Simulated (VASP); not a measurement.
# CdH2 (Fm-3m) in VASP: settings compared

Aim: see how the results for CdH2 move with the level of theory and the settings. Levels: LDA, PBE. Tasks: single point.

Everything below comes from runs of VASP 6.6.1. Logs are shortened: lines on timing, memory, paths and dates and some standing lists are left out, and cuts for length are marked.

## 1. The cell of the first run

It takes space group Fm-3m (No. 225, cubic). Conventional cell: a = 5.054 Å, b = 5.054 Å, c = 5.054 Å, α = 90.00°, β = 90.00°, γ = 90.00°. Cd (site symmetry m-3m) has 8 H at 2.19 Å within 2.9 Å. Within 2.9 Å of H (site symmetry -43m) lie 4 Cd at 2.19 Å and 6 H at 2.53 Å.

## 2. Single point, LDA

The input, INCAR:

```
SYSTEM = CdH2
PREC     = Accurate       ! precision mode
ENCUT    = 500            ! plane-wave cutoff, eV
EDIFF    = 1E-6           ! SCF threshold, eV
ISMEAR   = -1             ! smearing method
SIGMA    = 0.02           ! smearing width, eV
LREAL    = .FALSE.        ! projectors in reciprocal space
LASPH    = .TRUE.         ! aspherical terms in the spheres
NELM     = 120            ! most SCF steps
ALGO     = Normal         ! electronic algorithm
ISIF     = 2              ! what is computed and relaxed
LWAVE    = .FALSE.        ! write WAVECAR
LCHARG   = .TRUE.         ! write CHGCAR
LELF     = .TRUE.         ! ELF
LVHAR    = .TRUE.       
NBANDS   = 14             ! bands
GGA_COMPAT= .FALSE.
```

The input, KPOINTS:

```
Automatic mesh
0
G
  4 4 4
  0 0 0
```

The input, POSCAR:

```
CdH2
1.0
    0.0000000000      2.5271675656      2.5271675656
    2.5271675656      0.0000000000      2.5271675656
    2.5271675656      2.5271675656      0.0000000000
Cd H
1 2
Direct
    0.0000000000      0.0000000000      0.0000000000
    0.2500000000      0.2500000000      0.2500000000
    0.7500000000      0.7500000000      0.7500000000
```

Potentials or basis: VASP PAW LDA potentials, release 64 (Cd, H).

Started as:

```sh
cat potpaw_LDA.64/Cd/POTCAR potpaw_LDA.64/H/POTCAR > POTCAR
mpirun -np 1 vasp_std > vasp.out
```

OUTCAR:

```text
SYSTEM = CdH2
   PREC = Accurate
   ENCUT = 500
   EDIFF = 1E-6
   ISMEAR = -1
   LREAL = .FALSE.
   LASPH = .TRUE.
   NELM = 120
   ISIF = 2

 ion  position               nearest neighbor table
   1  0.000  0.000  0.000-   3 2.19   3 2.19   3 2.19   2 2.19   3 2.19   2 2.19   2 2.19   2 2.19

   2  0.250  0.250  0.250-   1 2.19   1 2.19   1 2.19   1 2.19
   3  0.750  0.750  0.750-   1 2.19   1 2.19   1 2.19   1 2.19

  LATTYP: Found a face centered cubic cell.
 ALAT       =     5.0543351312

  Lattice vectors:

 A1 = (   0.0000000000,   2.5271675656,   2.5271675656)
 A2 = (   2.5271675656,   0.0000000000,   2.5271675656)
 A3 = (   2.5271675656,   2.5271675656,   0.0000000000)

Analysis of symmetry for initial positions (statically):
=====================================================================
 Subroutine PRICEL returns:
 Original cell was already a primitive cell.

 Routine SETGRP: Setting up the symmetry group for a
 face centered cubic supercell.

 Subroutine GETGRP returns: Found 48 space group operations
 (whereof 48 operations were pure point group operations)
 out of a pool of 48 trial point group operations.

The static configuration has the point symmetry O_h .

Analysis of symmetry for dynamics (positions and initial velocities):
=====================================================================
 Subroutine PRICEL returns:
 Original cell was already a primitive cell.

 Routine SETGRP: Setting up the symmetry group for a
 face centered cubic supercell.

 Subroutine GETGRP returns: Found 48 space group operations
 (whereof 48 operations were pure point group operations)
 out of a pool of 48 trial point group operations.

The dynamic configuration has the point symmetry O_h .

 Subroutine INISYM returns: Found 48 space group operations
 (whereof 48 operations are pure point group operations),
 and found     1 'primitive' translations

----------------------------------------------------------------------------------------

                                     Primitive cell

  volume of cell :      32.2799

  direct lattice vectors                    reciprocal lattice vectors
     0.000000000  2.527167566  2.527167566    -0.197849959  0.197849959  0.197849959
     2.527167566  0.000000000  2.527167566     0.197849959 -0.197849959  0.197849959
     2.527167566  2.527167566  0.000000000     0.197849959  0.197849959 -0.197849959

  length of vectors
     3.573954646  3.573954646  3.573954646     0.342686182  0.342686182  0.342686182

  position of ions in fractional coordinates (direct lattice)
     0.000000000  0.000000000  0.000000000
     0.250000000  0.250000000  0.250000000
     0.750000000  0.750000000  0.750000000

  ion indices of the primitive-cell ions
   primitive index   ion index
                 1           1
                 2           2
                 3           3

----------------------------------------------------------------------------------------

 KPOINTS: Automatic mesh

Automatic generation of k-mesh.
 Grid dimensions read from file:
 generate k-points for:    4    4    4

 Generating k-lattice:

  Cartesian coordinates                     Fractional coordinates (reciprocal lattice)
    -0.049462490  0.049462490  0.049462490     0.250000000  0.000000000  0.000000000
     0.049462490 -0.049462490  0.049462490     0.000000000  0.250000000  0.000000000
     0.049462490  0.049462490 -0.049462490     0.000000000  0.000000000  0.250000000

  Length of vectors
     0.085671545  0.085671545  0.085671545

  Shift w.r.t. Gamma in fractional coordinates (k-lattice)
     0.000000000  0.000000000  0.000000000

 Subroutine IBZKPT returns following result:
 ===========================================

 Found      8 irreducible k-points:

 Following reciprocal coordinates:
            Coordinates               Weight
  0.000000  0.000000  0.000000      1.000000
  0.250000  0.000000  0.000000      8.000000
  0.500000  0.000000  0.000000      4.000000
  0.250000  0.250000  0.000000      6.000000
  0.500000  0.250000  0.000000     24.000000
 -0.250000  0.250000  0.000000     12.000000
  0.500000  0.500000  0.000000      3.000000
 -0.250000  0.500000  0.250000      6.000000
   k-points           NKPTS =      8   k-points in BZ     NKDIM =      8   number of bands    NBANDS=     14
   number of dos      NEDOS =    301   number of ions     NIONS =      3
   total plane-waves  NPLWV =  21952
   dimension x,y,z NGX =    28 NGY =   28 NGZ =   28
   dimension x,y,z NGXF=    56 NGYF=   56 NGZF=   56
   ions per type =               1   2
   NGX,Y,Z   is equivalent  to a cutoff of  13.02, 13.02, 13.02 a.u.
   NGXF,Y,Z  is equivalent  to a cutoff of  26.05, 26.05, 26.05 a.u.
 SYSTEM =  CdH2
   PREC   = accura    normal or accurate (medium, high low for compatibility)
   ISTART =      0    job   : 0-new  1-cont  2-samecut
   ICHARG =      2    charge: 1-file 2-atom 10-const
   ISPIN  =      1    spin polarized calculation?
   LNONCOLLINEAR =      F non collinear calculations
   LSORBIT =      F    spin-orbit coupling
   LASPH  =      T    aspherical Exc in radial PAW
   ENCUT  =  500.0 eV  36.75 Ry    6.06 a.u.   6.52  6.52  6.52*2*pi/ulx,y,z
   NELM   =    120;   NELMIN=  2; NELMDL= -5     # of ELM steps
   EDIFF  = 0.1E-05   stopping-criterion for ELM
   LREAL  =      F    real-space projection
   EDIFFG = 0.1E-04   stopping-criterion for IOM
   NSW    =      0    number of steps for IOM
   IBRION =     -1    ionic relax: 0-MD 1-quasi-New 2-CG
   NFREE  =      0    steps in history (QN), initial steepest desc. (CG)
   ISIF   =      2    stress and relaxation
   ISYM   =      2    0-nonsym 1-usesym 2-fastsym
   POTIM  = 0.5000    time-step for ionic-motion
   TEBEG  =    0.0;   TEEND  =   0.0 temperature during run
   PSTRESS=    0.0 pullay stress
   NELECT =      14.0000    total number of electrons
   NUPDOWN=      -1.0000    fix difference up-down
   EMIN   =  10.00;   EMAX   =-10.00  energy-range for DOS
   EFERMI =   0.00;   METHOD = LEGACY
   ISMEAR =    -1;   SIGMA  =   0.02  broadening in eV -4-tet -1-fermi 0-gaus
   EFERMI_NEDOS =   21; number of points for ismear=-14 and -15
   IALGO  =     38    algorithm
   IMIX   =      4    mixing-type and parameters
     AMIX     =   0.40;   BMIX     =  1.00
     AMIX_MAG =   1.60;   BMIX_MAG =  1.00
  volume/ion in A,a.u.               =      10.76        72.61
  Fermi-wavevector in a.u.,A,eV,Ry     =   1.239196  2.341742 20.893211  1.535608
  Thomas-Fermi vector in A             =   2.373690
   LORBIT       =      0    0 simple, 1 ext, 2 COOP (PROOUT), +10 PAW based schemes
   GGA     = CA    functional components
   LHFCALC =     F    Hartree Fock is set to
   AEXX    =    0.0000 exact exchange contribution
   IVDW    =     0    specifies the selected vdW correction
   LEPSILON=     F    determine dielectric tensor
   LRPA    =     F    only Hartree local field effects (RPA)
 non-spin polarized calculation
  energy-cutoff  :      500.00
  volume of cell :       32.28
 maximum number of plane-waves:       869
 NGX is ok and might be reduce to    28

 number of electron      13.9999998 magnetization

 Free energy of the ion-electron system (eV)
  ---------------------------------------------------
  ext. energy  EPLUGINS =         0.00000000
  ---------------------------------------------------
  free energy    TOTEN  =        -7.04704233 eV

  energy without entropy =       -7.04571403  energy(sigma->0) =       -7.04637818

 E-fermi :   1.6208     XC(G=0): -10.4494

 val. band max:        0.9549119858   @ k =   0.2500   0.0000   0.0000
 cond. band min:       1.6358710459   @ k =   0.5000   0.5000   0.0000
 fundamental gap:      0.6809590601
 Fermi energy:         1.6207646457

 k-point     1 :       0.0000    0.0000    0.0000
  band No.  band energies     occupation
      1      -8.3362      2.00000
      2      -7.3295      2.00000
      3      -7.3295      2.00000
      4      -7.3295      2.00000
      5      -7.0376      2.00000
      6      -7.0376      2.00000
      7       1.8437      0.00003
      8      11.7166      0.00000
      9      11.7166      0.00000
     10      11.7166      0.00000
     11      12.0289      0.00000
     12      13.5521      0.00000
     13      13.5521      0.00000
     14      13.5521      0.00000

 k-point     2 :       0.2500    0.0000    0.0000
  band No.  band energies     occupation
      1      -7.8537      2.00000
      2      -7.2587      2.00000
      3      -7.2587      2.00000
      4      -7.0119      2.00000
      5      -7.0119      2.00000
      6      -6.9025      2.00000
      7       0.9549      2.00000
      8       6.8891      0.00000
      9       9.4688      0.00000
     10      10.0378      0.00000
     11      10.0378      0.00000
     12      14.2095      0.00000
     13      14.2095      0.00000
     14      16.8181      0.00000

 k-point     3 :       0.5000    0.0000    0.0000
  band No.  band energies     occupation
      1      -8.0826      2.00000
      2      -7.2799      2.00000
      3      -7.2799      2.00000
      4      -6.8855      2.00000
      5      -6.8855      2.00000
      6      -3.7848      2.00000
      7      -3.0367      2.00000
      8       6.8836      0.00000
      9       7.3905      0.00000
     10       9.1874      0.00000
     11       9.1874      0.00000
     12      12.8855      0.00000
     13      12.8855      0.00000
     14      19.9652      0.00000
[... 52 lines left out ...]
 k-point     7 :       0.5000    0.5000    0.0000
  band No.  band energies     occupation
      1      -8.0803      2.00000
      2      -7.4645      2.00000
      3      -6.8708      2.00000
      4      -6.8667      2.00000
      5      -6.8667      2.00000
      6      -3.9263      2.00000
      7       0.4343      2.00000
      8       1.6359      0.63933
      9       5.3400      0.00000
     10       5.3400      0.00000
     11       9.1733      0.00000
     12      15.9174      0.00000
     13      22.1268      0.00000
     14      23.5959      0.00000

 k-point     8 :      -0.2500    0.5000    0.2500
  band No.  band energies     occupation
      1      -7.6388      2.00000
      2      -7.6388      2.00000
      3      -7.3099      2.00000
      4      -6.9973      2.00000
      5      -6.8665      2.00000
      6      -1.7324      2.00000
      7      -1.7324      2.00000
      8       0.7609      2.00000
      9       3.4915      0.00000
     10      10.6124      0.00000
     11      10.6124      0.00000
     12      14.2205      0.00000
     13      16.2877      0.00000
     14      21.2224      0.00000

------------------------ aborting loop because EDIFF is reached ----------------------------------------

  FORCE on cell =-STRESS in cart. coord.  units (eV):
  Direction    XX          YY          ZZ          XY          YZ          ZX
  --------------------------------------------------------------------------------------
  -------------------------------------------------------------------------------------
  Total       -0.7984095     -0.7984095     -0.7984095      0.0000000      0.0000000      0.0000000
  in kB      -39.6281857    -39.6281857    -39.6281857      0.0000000      0.0000000      0.0000000
  external PRESSURE =     -39.6281857 kB  Pullay stress =       0.0000000 kB

 VOLUME and BASIS-vectors are now :
 -----------------------------------------------------------------------------
  energy-cutoff  :      500.00
  volume of cell :       32.28
      direct lattice vectors                 reciprocal lattice vectors
     0.000000000  2.527167566  2.527167566    -0.197849959  0.197849959  0.197849959
     2.527167566  0.000000000  2.527167566     0.197849959 -0.197849959  0.197849959
     2.527167566  2.527167566  0.000000000     0.197849959  0.197849959 -0.197849959

 POSITION                                       TOTAL-FORCE (eV/Angst)
 -----------------------------------------------------------------------------------
      0.00000      0.00000      0.00000        -0.000000      0.000000     -0.000000
      1.26358      1.26358      1.26358        -0.000000     -0.000000     -0.000000
      3.79075      3.79075      3.79075         0.000000      0.000000      0.000000
 -----------------------------------------------------------------------------------
    total drift:                               -0.000000     -0.000000      0.000000

  FREE ENERGIE OF THE ION-ELECTRON SYSTEM (eV)
  ---------------------------------------------------
  free  energy   TOTEN  =        -7.0470423279 eV

  energy  without entropy=       -7.0457140251  energy(sigma->0) =       -7.04637818
```

It took 4.7 s on 1 thread of Intel Xeon 8481C, shared host; peak memory 0.14 GiB.

Results:

| Property | Result |
| --- | --- |
| Free energy | -7.0470 eV |
| Pressure | -4.0 GPa |
| Band gap on the k mesh | zero (bands 7 and 8 overlap by 1.08 eV) |

Caveat: the k points lie up to 0.54 Å⁻¹ apart, too coarse for converged energies and pressures of a metal; the structure was generated, so it needn't be the stable form of CdH2.

(Continued in part 2 of 2.)

The gap in the log of VASP goes by the Fermi energy; the results here count the filled bands.